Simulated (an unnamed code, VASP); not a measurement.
**C: VASP beside the unnamed code**

The input INCAR:

```
SYSTEM = C
ALGO = Normal
EDIFF = 1E-7
ENCUT = 520
GGA = PE
ISIF = 2
ISMEAR = -1
LASPH = .TRUE.
LCHARG = .TRUE.
LELF = .TRUE.
LREAL = .FALSE.
LVHAR = .TRUE.
LWAVE = .FALSE.
NBANDS = 16
NELM = 80
PREC = Accurate
SIGMA = 0.2
```

File KPOINTS:

```
k-points
0
G
  18 18 6
  0 0 0
```

File POSCAR:

```
C
1.0
    1.2280479700     -2.1270618200      0.0000000000
    1.2280479700      2.1270618200      0.0000000000
    0.0000000000      0.0000000000      7.1732677600
C
4
Direct
    0.0833794600      0.9166205400      0.7531376000
    0.5833794600      0.4166205400      0.2468624000
    0.9166205400      0.0833794600      0.2468624000
    0.4166205400      0.5833794600      0.7531376000
```

Input for the unnamed code:

```yaml
crystal:
  lattice:
    - [1.22804797, -2.12706182, 0.0]
    - [1.22804797, 2.12706182, 0.0]
    - [0.0, 0.0, 7.17326776]
  atoms:
    - { symbol: C, position: [0.08337946, 0.91662054, 0.7531376] }
    - { symbol: C, position: [0.58337946, 0.41662054, 0.2468624] }
    - { symbol: C, position: [0.91662054, 0.08337946, 0.2468624] }
    - { symbol: C, position: [0.41662054, 0.58337946, 0.7531376] }
basis:
  ecutwfc: 420
kpoints:
  mp_grid: { grid: [18, 18, 6] }
hamiltonian:
  xc: pbe
scf:
  occupations: { method: fermi_dirac, width: 0.2 }
output:
  forces: true
  stress: true
  eigenvalues: true
```

Alike in both runs: task single point; functional PBE; k mesh 18 × 18 × 6; occupations fermi-dirac, width 0.2 eV; no spin polarisation.

|  | VASP | unnamed code |
| --- | --- | --- |
| version | VASP 6.6.1 | unnamed code |
| potentials or method | VASP PAW PBE potentials, release 64 (C) | scalar-relativistic, plane waves, PAW |
| plane-wave cutoff (eV) | 520 | 420 |
| valence electrons in the cell | 16 | 16 |

The unnamed code gave:

| Item | Value |
| --- | --- |
| gap on the k mesh at the Fermi level (eV) | 0.02 |
| least direct gap on the mesh (eV) | 0.02 |
| pressure (GPa) | 3.8 |
| traceless stress, the component that is largest in VASP (GPa) | -2.06 |
| rms of the force components (eV/Å) | 0.014 |

Task: Estimate VASP's values.

Result: gap on the k mesh at the Fermi level (eV): 0.02; least direct gap on the mesh (eV): 0.02; pressure (GPa): 4.2; traceless stress, the component that is largest in VASP (GPa): -2.57; rms of the force components (eV/Å): 0.014.

Atom by atom the forces differ by 0.000 eV/Å (rms over components).

Time and hardware:

|  | VASP | unnamed code |
| --- | --- | --- |
| wall time | not given | 8.9 s |
| run on | 1 core | 1 thread |
| processor | Intel Xeon Platinum 8375C (Ice Lake) | Arm Neoverse V1 |
| launch command | `mpirun -np 1 vasp_std > vasp.out` | `dft run input.yaml --threads 1 --pin off --max-ram 2560MiB --backend cpu --events-out ev --progress --plain --runs-dir out` |

Each run was timed once on a host shared with other jobs, which can slow it. A run may also have computed things that aren't shown. The unnamed code was a development build.
